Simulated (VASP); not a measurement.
A run of VASP 6.6.1 is set up as follows.

File INCAR:

```
SYSTEM = GaAs
  PREC = Accurate
  ENCUT = 500
  EDIFF = 1E-6
  ISMEAR = -1
  SIGMA = 0.1
  LREAL = .False.
  LASPH = .True.
  NELM = 120
  ALGO = Normal
  ISIF = 2
  LWAVE = .False.
  LCHARG = .True.
  GGA = PE
  LELF = .True.
  LVHAR = .True.
  NBANDS = 16
  GGA_COMPAT = .False.
```

KPOINTS

```
Automatic mesh
0
Gamma
  8 8 8
  0 0 0
```

Contents of POSCAR:

```
GaAs
1.0
    0.0000000000      2.8750000000      2.8750000000
    2.8750000000      0.0000000000      2.8750000000
    2.8750000000      2.8750000000      0.0000000000
Ga As
1 1
Direct
   -0.0034782609      0.0034782609      0.0034782609
    0.2500000000      0.2500000000      0.2500000000
```

Potentials or basis: VASP PAW PBE potentials, release 64 (Ga_d, As).

Run with:

```sh
$ cat potpaw_PBE.64/Ga_d/POTCAR potpaw_PBE.64/As/POTCAR > POTCAR
$ mpirun -np 1 vasp_std > vasp.out
```

(1) Estimate the largest force.

(2) Predict the pressure.

Answers

(1) 0.167 eV/Å.

(2) 0.0 GPa.

The PBE single point behind this (2 atoms in its input) needed 49 s on one MPI rank of Intel Xeon Platinum 8375C (Ice Lake). The host was shared with other jobs, which can slow a run.
